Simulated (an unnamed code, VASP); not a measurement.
# Cr in VASP and in the unnamed code

```
CELL_PARAMETERS angstrom
0.00000 1.99406 4.35930
1.38710 0.00000 4.35930
1.38710 1.99406 0.00000
ATOMIC_POSITIONS crystal
Cr 0.13178 0.13178 0.86822
Cr 0.86822 0.86822 0.13178
```

Alike in both runs: task relaxation of cell and atoms; functional PBE; k mesh 8 × 8 × 8; occupations gaussian, width 0.1 eV; no spin polarisation.

|  | VASP | unnamed code |
| --- | --- | --- |
| version | VASP 6.6.1 | unnamed code |
| potentials or method | VASP PAW PBE potentials, release 64 (Cr_pv) | scalar-relativistic, plane waves, PAW |
| plane-wave cutoff (eV) | 600 | 420 |
| valence electrons in the cell | 24 | 28 |

VASP gave:

* gap on the k mesh at the Fermi level, each at its own relaxed structure (eV): none
* relaxed volume (Å³/atom): 12.03
* relaxed length of the cell vector where the two differ most in proportion (Å): 2.430

**Question.** What did the unnamed code give for the same quantities?

**Answer.** gap on the k mesh at the Fermi level, each at its own relaxed structure (eV): none; relaxed volume (Å³/atom): 12.07; relaxed length of the cell vector where the two differ most in proportion (Å): 2.432.

A gap of «none» marks a metal or a gap that the smearing closes. VASP's potentials hold 24 valence electrons a cell and the unnamed code's 28, so a difference there can come from the potentials and not from the codes.
